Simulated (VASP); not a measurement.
# Sc2SnSe5 (P-6m2) in VASP: further runs

Runs on Sc2SnSe5. Level: PBE. Tasks: relaxation of cell and atoms, single point.

Program: VASP 6.6.1. These are calculated values, not measurements. Logs are shortened: lines on timing, memory, paths and dates and some standing lists are left out, and cuts for length are marked.

**1. The cell of the first run**

The structure is hexagonal, space group P-6m2 (No. 187). Conventional cell: a = 4.838 Å, b = 4.838 Å, c = 11.527 Å, α = 90.00°, β = 90.00°, γ = 120.00°. Sc (site symmetry -6m2) has 3 Se at 2.79 Å within 3.7 Å. Within 3.7 Å of Sc (site symmetry -6m2) lie 3 Sn at 2.79 Å and 6 Se at 3.16 Å. Sn (site symmetry -6m2) has 8 Se at 2.69 to 3.16 Å and 3 Sc at 2.79 Å within 3.5 Å. Se (site symmetry 3m) has 4 Se at 2.94 to 3.05 Å and 3 Sc at 3.16 Å and 3 Sn at 3.16 Å within 3.9 Å. Se (site symmetry -6m2) has 3 Sc at 2.79 Å within 3.7 Å. Within 3.5 Å of Se (site symmetry 3m) lie 1 Sn at 2.69 Å and 3 Se at 3.05 Å.

The cell was generated, and may not be a known phase.

**2. Relaxation of cell and atoms, PBE**

Contents of INCAR:

```
PREC = Accurate
ENCUT = 600
EDIFF = 1E-7
ISMEAR = 0
SIGMA = 0.15
LREAL = F
LASPH = T
NELM = 60
ALGO = Normal
ISIF = 3
LWAVE = F
LCHARG = F
GGA = PE
IBRION = 2
NSW = 36
EDIFFG = -0.08
```

Contents of KPOINTS:

```
regular mesh
0
Gamma
  3 3 1
```

Contents of POSCAR:

```
Sc2SnSe5
1.0
    4.8378739800      0.0000000000      0.0000000000
   -2.4189369900      4.1897217700      0.0000000000
    0.0000000000      0.0000000000     11.5271413500
Sc Sn Se
2 1 5
Direct
    0.0000000000      0.0000000000      0.5000000000
    0.3333333300      0.6666666700      0.0000000000
    0.6666666700      0.3333333300      0.0000000000
    0.0000000000      0.0000000000      0.8723784800
    0.0000000000      0.0000000000      0.1276215200
    0.3333333300      0.6666666700      0.5000000000
    0.6666666700      0.3333333300      0.7669928300
    0.6666666700      0.3333333300      0.2330071700
```

Potentials or basis: VASP PAW PBE potentials, release 64 (Sc_sv, Sn_d, Se).

Started as:

```bash
cat potpaw_PBE.64/Sc_sv/POTCAR potpaw_PBE.64/Sn_d/POTCAR potpaw_PBE.64/Se/POTCAR > POTCAR
mpirun -np 1 vasp_std > vasp.out
```

OUTCAR:

```text
PREC = Accurate
   ENCUT = 600
   EDIFF = 1E-7
   ISMEAR = 0
   LREAL = F
   LASPH = T
   NELM = 60
   ISIF = 3
   GGA = PE
   IBRION = 2
   NSW = 36
   EDIFFG = -0.08

 ion  position               nearest neighbor table
   1  0.000  0.000  0.500-   6 2.79   6 2.79   6 2.79
   2  0.333  0.667  0.000-   3 2.79   3 2.79   3 2.79
   3  0.667  0.333  0.000-   7 2.69   8 2.69   2 2.79   2 2.79   2 2.79   5 3.16   4 3.16   4 3.16
                             5 3.16   4 3.16   5 3.16
   4  0.000  0.000  0.872-   3 3.16   3 3.16   3 3.16
   5  0.000  0.000  0.128-   3 3.16   3 3.16   3 3.16
   6  0.333  0.667  0.500-   1 2.79   1 2.79   1 2.79
   7  0.667  0.333  0.767-   3 2.69
   8  0.667  0.333  0.233-   3 2.69

  LATTYP: Found a hexagonal cell.
 ALAT       =     4.8378739800
 C/A-ratio  =     2.3826873948

  Lattice vectors:

 A1 = (   4.8378739800,   0.0000000000,   0.0000000000)
 A2 = (  -2.4189369900,   4.1897217700,   0.0000000000)
 A3 = (   0.0000000000,   0.0000000000,  11.5271413500)

Analysis of symmetry for initial positions (statically):
=====================================================================
 Subroutine PRICEL returns:
 Original cell was already a primitive cell.

 Routine SETGRP: Setting up the symmetry group for a
 hexagonal supercell.

 Subroutine GETGRP returns: Found 12 space group operations
 (whereof 12 operations were pure point group operations)
 out of a pool of 24 trial point group operations.

The static configuration has the point symmetry D_3h.

Analysis of symmetry for dynamics (positions and initial velocities):
=====================================================================
 Subroutine PRICEL returns:
 Original cell was already a primitive cell.

 Routine SETGRP: Setting up the symmetry group for a
 hexagonal supercell.

 Subroutine GETGRP returns: Found 12 space group operations
 (whereof 12 operations were pure point group operations)
 out of a pool of 24 trial point group operations.

The dynamic configuration has the point symmetry D_3h.

 Subroutine INISYM returns: Found 12 space group operations
 (whereof 12 operations are pure point group operations),
 and found     1 'primitive' translations

----------------------------------------------------------------------------------------

                                     Primitive cell

  volume of cell :     233.6476

  direct lattice vectors                    reciprocal lattice vectors
     4.837873980  0.000000000  0.000000000     0.206702366  0.119339667  0.000000000
    -2.418936990  4.189721770  0.000000000     0.000000000  0.238679334  0.000000000
     0.000000000  0.000000000 11.527141350     0.000000000  0.000000000  0.086751777

  length of vectors
     4.837873980  4.837873983 11.527141350     0.238679334  0.238679334  0.086751777

  position of ions in fractional coordinates (direct lattice)
     0.000000000  0.000000000  0.500000000
     0.333333330  0.666666670  0.000000000
     0.666666670  0.333333330  0.000000000
     0.000000000  0.000000000  0.872378480
     0.000000000  0.000000000  0.127621520
     0.333333330  0.666666670  0.500000000
     0.666666670  0.333333330  0.766992830
     0.666666670  0.333333330  0.233007170

  ion indices of the primitive-cell ions
   primitive index   ion index
                 1           1
                 2           2
                 3           3
                 4           4
                 5           5
                 6           6
                 7           7
                 8           8

----------------------------------------------------------------------------------------

 KPOINTS: regular mesh

Automatic generation of k-mesh.
 Grid dimensions read from file:
 generate k-points for:    3    3    1

 Generating k-lattice:

  Cartesian coordinates                     Fractional coordinates (reciprocal lattice)
     0.068900789  0.039779889  0.000000000     0.333333333 -0.000000000  0.000000000
     0.000000000  0.079559778  0.000000000     0.000000000  0.333333333  0.000000000
     0.000000000  0.000000000  0.086751777     0.000000000  0.000000000  1.000000000

  Length of vectors
     0.079559778  0.079559778  0.086751777

  Shift w.r.t. Gamma in fractional coordinates (k-lattice)
     0.000000000  0.000000000  0.000000000

 Subroutine IBZKPT returns following result:
 ===========================================

 Found      3 irreducible k-points:

 Following reciprocal coordinates:
            Coordinates               Weight
  0.000000  0.000000  0.000000      1.000000
  0.333333  0.000000  0.000000      6.000000
  0.333333  0.333333  0.000000      2.000000
   k-points           NKPTS =      3   k-points in BZ     NKDIM =      3   number of bands    NBANDS=     39
   number of dos      NEDOS =    301   number of ions     NIONS =      8
   total plane-waves  NPLWV = 153600
   dimension x,y,z NGX =    40 NGY =   40 NGZ =   96
   dimension x,y,z NGXF=    80 NGYF=   80 NGZF=  192
   ions per type =               2   1   5
   NGX,Y,Z   is equivalent  to a cutoff of  13.75, 13.75, 13.85 a.u.
   NGXF,Y,Z  is equivalent  to a cutoff of  27.49, 27.49, 27.69 a.u.
 SYSTEM =  unknown system
   PREC   = accura    normal or accurate (medium, high low for compatibility)
   ISTART =      0    job   : 0-new  1-cont  2-samecut
   ICHARG =      2    charge: 1-file 2-atom 10-const
   ISPIN  =      1    spin polarized calculation?
   LNONCOLLINEAR =      F non collinear calculations
   LSORBIT =      F    spin-orbit coupling
   LASPH  =      T    aspherical Exc in radial PAW
   ENCUT  =  600.0 eV  44.10 Ry    6.64 a.u.   9.66  9.66 23.02*2*pi/ulx,y,z
   NELM   =     60;   NELMIN=  2; NELMDL= -5     # of ELM steps
   EDIFF  = 0.1E-06   stopping-criterion for ELM
   LREAL  =      F    real-space projection
   EDIFFG = -.8E-01   stopping-criterion for IOM
   NSW    =     36    number of steps for IOM
   IBRION =      2    ionic relax: 0-MD 1-quasi-New 2-CG
   NFREE  =      1    steps in history (QN), initial steepest desc. (CG)
   ISIF   =      3    stress and relaxation
   ISYM   =      2    0-nonsym 1-usesym 2-fastsym
   POTIM  = 0.5000    time-step for ionic-motion
   TEBEG  =    0.0;   TEEND  =   0.0 temperature during run
   PSTRESS=    0.0 pullay stress
   NELECT =      66.0000    total number of electrons
   NUPDOWN=      -1.0000    fix difference up-down
   EMIN   =  10.00;   EMAX   =-10.00  energy-range for DOS
   EFERMI =   0.00;   METHOD = LEGACY
   ISMEAR =     0;   SIGMA  =   0.15  broadening in eV -4-tet -1-fermi 0-gaus
   EFERMI_NEDOS =   21; number of points for ismear=-14 and -15
   IALGO  =     38    algorithm
   IMIX   =      4    mixing-type and parameters
     AMIX     =   0.40;   BMIX     =  1.00
     AMIX_MAG =   1.60;   BMIX_MAG =  1.00
  volume/ion in A,a.u.               =      29.21       197.09
  Fermi-wavevector in a.u.,A,eV,Ry     =   1.074160  2.029868 15.698674  1.153820
  Thomas-Fermi vector in A             =   2.209980
   LORBIT       =      0    0 simple, 1 ext, 2 COOP (PROOUT), +10 PAW based schemes
   GGA     = PE    functional components
   LHFCALC =     F    Hartree Fock is set to
   AEXX    =    0.0000 exact exchange contribution
   IVDW    =     0    specifies the selected vdW correction
   LEPSILON=     F    determine dielectric tensor
   LRPA    =     F    only Hartree local field effects (RPA)
 conjugate gradient relaxation of ions
 non-spin polarized calculation
 Gauss-broadening in eV      SIGMA  =   0.15
  energy-cutoff  :      600.00
  volume of cell :      233.65
 maximum number of plane-waves:      7799
 NGX is ok and might be reduce to    40

--------------------------------------- Ionic step        1  -------------------------------------------

 number of electron      66.0000008 magnetization

 Free energy of the ion-electron system (eV)
  ---------------------------------------------------
  ext. energy  EPLUGINS =         0.00000000
  ---------------------------------------------------
  free energy    TOTEN  =       -34.12293036 eV

  energy without entropy =      -34.04574518  energy(sigma->0) =      -34.08433777

------------------------ aborting loop because EDIFF is reached ----------------------------------------

  FORCE on cell =-STRESS in cart. coord.  units (eV):
  Direction    XX          YY          ZZ          XY          YZ          ZX
  --------------------------------------------------------------------------------------
  -------------------------------------------------------------------------------------
  Total       -2.6786664     -2.6786664      1.7116466      0.0000000     -0.0000000      0.0000000
  in kB      -18.3682536    -18.3682536     11.7371684      0.0000000     -0.0000000      0.0000000
  external PRESSURE =      -8.3331129 kB  Pullay stress =       0.0000000 kB
[... 107 lines left out ...]
  FREE ENERGIE OF THE ION-ELECTRON SYSTEM (eV)
  ---------------------------------------------------
  free  energy   TOTEN  =       -34.4969359249 eV

  energy  without entropy=      -34.4559709551  energy(sigma->0) =      -34.47645344

 E-fermi :   4.1184     XC(G=0):  -9.6875

 val. band max:        4.1029296159   @ k =   0.3333   0.3333   0.0000
 cond. band min:       4.1620533057   @ k =   0.3333   0.0000   0.0000
 fundamental gap:      0.0591236899
 Fermi energy:         4.1183712393

 k-point     1 :       0.0000    0.0000    0.0000
  band No.  band energies     occupation
      1     -46.3184      2.00000
      2     -45.8019      2.00000
      3     -25.0370      2.00000
      4     -24.8863      2.00000
      5     -24.8863      2.00000
      6     -24.4796      2.00000
[... 115 lines left out ...]
     38       5.8741      0.00000
     39       6.0845      0.00000

 E-fermi :   5.4814     XC(G=0): -10.2626

 val. band max:        5.4503689035   @ k =   0.0000   0.0000   0.0000
 cond. band min:       5.5392078173   @ k =   0.3333   0.3333   0.0000
 fundamental gap:      0.0888389137
 Fermi energy:         5.4813511790

 k-point     1 :       0.0000    0.0000    0.0000
  band No.  band energies     occupation
      1     -44.5064      2.00000
      2     -44.0219      2.00000
      3     -23.2568      2.00000
      4     -23.1685      2.00000
      5     -23.1685      2.00000
      6     -22.8173      2.00000
[... 115 lines left out ...]
     38       7.4518      0.00000
     39       7.9588      0.00000

[... ionic steps 4 to 23 ...]

--------------------------------------- Ionic step       24  -------------------------------------------

 number of electron      66.0000001 magnetization

------------------------ aborting loop because EDIFF is reached ----------------------------------------
[... 79 lines left out ...]
--------------------------------------- Ionic step       26  -------------------------------------------

 number of electron      66.0000001 magnetization

 Free energy of the ion-electron system (eV)
  ---------------------------------------------------
  ext. energy  EPLUGINS =         0.00000000
  ---------------------------------------------------
  free energy    TOTEN  =       -36.87494537 eV

  energy without entropy =      -36.70769862  energy(sigma->0) =      -36.79132200

 E-fermi :   4.7094     XC(G=0):  -9.8897

 val. band max:        4.6738509301   @ k =   0.3333   0.3333   0.0000
 cond. band min:       4.7266301002   @ k =   0.3333   0.3333   0.0000
 fundamental gap:      0.0527791700
 Fermi energy:         4.7094482800

 k-point     1 :       0.0000    0.0000    0.0000
  band No.  band energies     occupation
      1     -45.4956      2.00000
      2     -45.0930      2.00000
      3     -24.2525      2.00000
      4     -24.0962      2.00000
      5     -24.0962      2.00000
      6     -23.8392      2.00000
[... 150 lines left out ...]
  FREE ENERGIE OF THE ION-ELECTRON SYSTEM (eV)
  ---------------------------------------------------
  free  energy   TOTEN  =       -36.8749453717 eV

  energy  without entropy=      -36.7076986224  energy(sigma->0) =      -36.79132200

 reached required accuracy - stopping structural energy minimisation
```

It took 23 min on 1 thread of Intel Xeon Platinum 8375C at 2.90GHz (Ice Lake), shared host; peak memory 0.43 GiB.

Results:

- Free energy: -36.8749 eV
- Relaxed volume: 23.54 Å³/atom
- Relaxed cell: a = 4.853 Å, b = 4.853 Å, c = 9.232 Å, α = 90.00°, β = 90.00°, γ = 120.00°
- Space group after relaxing (to 0.1 Å): P-6m2 (No. 187)
- Pressure after relaxing: 0.2 GPa
- Largest force after relaxing: 0.068 eV/Å
- Band gap on the k mesh: zero (bands 33 and 34 overlap by 0.90 eV)

Forces on the atoms (eV/Å):
```
Sc   0.000  0.000  0.000
Sc   0.000  0.000  0.000
Sn   0.000  0.000  0.000
Se   0.000  0.000 -0.061
Se   0.000  0.000  0.061
Se   0.000  0.000  0.000
Se   0.000  0.000 -0.068
Se   0.000  0.000  0.068
```

Stress tensor (GPa, compression positive):
```
0.26 0.00 0.00
0.00 0.26 0.00
0.00 0.00 0.08
```

Final structure:
```xyz
8
Lattice="4.8531 0.0000 0.0000 -2.4266 4.2029 0.0000 0.0000 0.0000 9.2320" Properties=species:S:1:pos:R:3 pbc="T T T"
Sc    0.0000    0.0000    4.6160
Sc    0.0000    2.8019    0.0000
Sn    2.4266    1.4010    0.0000
Se    0.0000    0.0000    7.6581
Se    0.0000    0.0000    1.5739
Se    0.0000    2.8019    4.6160
Se    2.4266    1.4010    5.8677
Se    2.4266    1.4010    3.3643
```

Caveat: the k points lie up to 0.68 Å⁻¹ apart in the final cell, too coarse for converged energies and pressures of a metal; the volume moved by over 15 % at a fixed basis, so the end points are rough; spin-orbit coupling is left out, which moves the levels of the heavy elements; the relaxation stopped at a loose force limit of 0.08 eV/Å, so its end isn't a converged minimum.

**3. Single point, PBE**

This run uses another cell than the first one, of 23.63 Å³/atom.

Contents of INCAR:

```
SYSTEM = Sc2SnSe5
PREC = Accurate
ENCUT = 520
EDIFF = 1E-6
ISMEAR = 0
SIGMA = 0.15
LREAL = .False.
LASPH = .True.
NELM = 100
ALGO = Normal
ISIF = 2
LWAVE = .False.
LCHARG = .False.
GGA = PE
NBANDS = 43
```

Contents of KPOINTS:

```
regular mesh
0
Gamma
  3 3 1
  0 0 0
```

Contents of POSCAR:

```
Sc2SnSe5
1.0
    4.8578306637      0.0000000000      0.0000000000
   -2.4289153319      4.2070047621      0.0000000000
    0.0000000000      0.0000000000      9.2516799075
Sc Sn Se
2 1 5
Direct
    0.0000000000      0.0000000000      0.5000000000
    0.3333333333      0.6666666667      0.0000000000
    0.6666666667      0.3333333333      0.0000000000
    0.0000000000      0.0000000000      0.8283883609
    0.0000000000      0.0000000000      0.1716116391
    0.3333333333      0.6666666667      0.5000000000
    0.6666666667      0.3333333333      0.6333627910
    0.6666666667      0.3333333333      0.3666372090
```

Potentials or basis: VASP PAW PBE potentials, release 64 (Sc_sv, Sn_d, Se).

Started as:

```bash
cat potpaw_PBE.64/Sc_sv/POTCAR potpaw_PBE.64/Sn_d/POTCAR potpaw_PBE.64/Se/POTCAR > POTCAR
mpirun -np 1 vasp_std > vasp.out
```

OUTCAR:

```text
SYSTEM = Sc2SnSe5
   PREC = Accurate
   ENCUT = 520
   EDIFF = 1E-6
   ISMEAR = 0
   LREAL = .False.
   LASPH = .True.
   NELM = 100
   ISIF = 2
   GGA = PE

 ion  position               nearest neighbor table
   1  0.000  0.000  0.500-   6 2.80   6 2.80   6 2.80   4 3.04   5 3.04   8 3.06   7 3.06   8 3.06
                             7 3.06   8 3.06   7 3.06
   2  0.333  0.667  0.000-   3 2.80   3 2.80   3 2.80
   3  0.667  0.333  0.000-   2 2.80   2 2.80   2 2.80   5 3.22   4 3.22   4 3.22   5 3.22   4 3.22
                             5 3.22
   4  0.000  0.000  0.828-   1 3.04   3 3.22   3 3.22   3 3.22
   5  0.000  0.000  0.172-   1 3.04   3 3.22   3 3.22   3 3.22
   6  0.333  0.667  0.500-   1 2.80   1 2.80   1 2.80
   7  0.667  0.333  0.633-   8 2.47   1 3.06   1 3.06   1 3.06
   8  0.667  0.333  0.367-   7 2.47   1 3.06   1 3.06   1 3.06

  LATTYP: Found a hexagonal cell.
 ALAT       =     4.8578306637
 C/A-ratio  =     1.9044879387

  Lattice vectors:

 A1 = (   4.8578306637,   0.0000000000,   0.0000000000)
 A2 = (  -2.4289153319,   4.2070047621,   0.0000000000)
 A3 = (   0.0000000000,   0.0000000000,   9.2516799075)

[... 170 lines left out ...]

 k-point     1 :       0.0000    0.0000    0.0000
  band No.  band energies     occupation
      1     -45.5312      2.00000
      2     -45.1327      2.00000
      3     -24.2864      2.00000
      4     -24.1299      2.00000
      5     -24.1299      2.00000
      6     -23.8728      2.00000
[... 127 lines left out ...]
     42       7.2164      0.00000
     43       7.2624      0.00000

------------------------ aborting loop because EDIFF is reached ----------------------------------------

  FORCE on cell =-STRESS in cart. coord.  units (eV):
  Direction    XX          YY          ZZ          XY          YZ          ZX
  --------------------------------------------------------------------------------------
  -------------------------------------------------------------------------------------
  Total        0.1814404      0.1814404      0.2482599     -0.0000000      0.0000000     -0.0000000
  in kB        1.5374770      1.5374770      2.1036876     -0.0000000      0.0000000     -0.0000000
  external PRESSURE =       1.7262139 kB  Pullay stress =       0.0000000 kB

 VOLUME and BASIS-vectors are now :
 -----------------------------------------------------------------------------
  energy-cutoff  :      520.00
  volume of cell :      189.08
      direct lattice vectors                 reciprocal lattice vectors
     4.857830664  0.000000000  0.000000000     0.205853203  0.118849402  0.000000000
    -2.428915332  4.207004762  0.000000000     0.000000000  0.237698804  0.000000000
     0.000000000  0.000000000  9.251679907     0.000000000  0.000000000  0.108088478

 POSITION                                       TOTAL-FORCE (eV/Angst)
 -----------------------------------------------------------------------------------
      0.00000      0.00000      4.62584         0.000000     -0.000000      0.000000
     -0.00000      2.80467      0.00000         0.000000     -0.000000      0.000000
      2.42892      1.40233      0.00000        -0.000000     -0.000000      0.000000
      0.00000      0.00000      7.66398         0.000000     -0.000000      0.010220
      0.00000      0.00000      1.58770         0.000000     -0.000000     -0.010220
     -0.00000      2.80467      4.62584        -0.000000     -0.000000      0.000000
      2.42892      1.40233      5.85967         0.000000      0.000000      0.063153
      2.42892      1.40233      3.39201         0.000000      0.000000     -0.063153
 -----------------------------------------------------------------------------------
    total drift:                               -0.000000      0.000000      0.000000

  FREE ENERGIE OF THE ION-ELECTRON SYSTEM (eV)
  ---------------------------------------------------
  free  energy   TOTEN  =       -36.8739570043 eV

  energy  without entropy=      -36.6998632713  energy(sigma->0) =      -36.78691014
```

stdout:

```text
POSCAR found type information on POSCAR ScSnSe
 POSCAR found :  3 types and       8 ions
 scaLAPACK will be used
 LDA part: xc-table for (Slater+PW92), standard interpolation
 POSCAR, INCAR and KPOINTS ok, starting setup
 FFT: planning ... GRIDC
 FFT: planning ... GRID_SOFT
 FFT: planning ... GRID
 WAVECAR not read
 entering main loop
```

It took 26 s on 1 thread of Intel Xeon 6975P-C (Granite Rapids), shared host; peak memory 0.3 GiB.

Results:

| Item | Value |
| --- | --- |
| Free energy | -36.8740 eV |
| Pressure | 0.2 GPa |
| Largest force | 0.063 eV/Å |
| Band gap on the k mesh | zero (bands 33 and 34 overlap by 0.83 eV) |

Forces in eV/Å, atoms in the order of the input:
```
Sc   0.000  0.000  0.000
Sc   0.000  0.000  0.000
Sn   0.000  0.000  0.000
Se   0.000  0.000  0.010
Se   0.000  0.000 -0.010
Se   0.000  0.000  0.000
Se   0.000  0.000  0.063
Se   0.000  0.000 -0.063
```

Caveat: the k points lie up to 0.68 Å⁻¹ apart, too coarse for converged energies and pressures of a metal; spin-orbit coupling is left out, which moves the levels of the heavy elements.

The gap in the log of VASP goes by the Fermi energy; the results here count the filled bands.